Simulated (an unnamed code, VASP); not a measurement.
## One calculation of SnGe2, two programs

```
Sn Ge
1.0
     4.00608    0.00000    0.00000
    -2.00304    3.46937    0.00000
     0.00000    0.00000    5.00583
Sn Ge
1 2
Direct
  0.00000 0.00000 0.00000
  0.33333 0.66667 0.38147
  0.66667 0.33333 0.61853
```

Alike in both runs: functional PBE; k mesh 6 × 6 × 4; occupations gaussian, width 0.2 eV; no spin polarisation.

The unnamed code relaxed the structure, and its values are those at the end. VASP's run is a single point on that final structure, the one shown.

```csv
,VASP,unnamed code
version,VASP 6.6.1,unnamed code
potentials or method,"VASP PAW PBE potentials, release 64 (Sn_d, Ge_d)","scalar-relativistic, plane waves, PAW"
plane-wave cutoff (eV),500,420
valence electrons in the cell,42,42
```

```csv
,VASP,unnamed code,unnamed code less VASP
gap on the k mesh at the Fermi level (eV),none,none,-
pressure (GPa),-0.1,-0.1,+0.03
rms of the force components (eV/Å),0.013,0.014,+0.0007
```

A gap of «none» marks a metal or a gap that the smearing closes. With one functional, cell and mesh, what is left measures potentials, basis and numerics.

Time and hardware:

|  | unnamed code | VASP |
| --- | --- | --- |
| wall time | 31 s | not given |
| run on | 1 thread | 1 core |
| processor | Intel Xeon at 2.5 GHz (Skylake/Cascade Lake) | Intel Xeon 8259CL |
| launch command | `dft run input.yaml --threads 1 --pin off --max-ram 2560MiB --backend cpu --events-out ev --progress --plain --runs-dir out` | `mpirun -np 1 vasp_std > vasp.out` |

Each time is that of a single run on a shared host, so it is rough. The unnamed code's time covers its whole relaxation, of 5 steps. The unnamed code was a development build. These times show the scale of the cost.
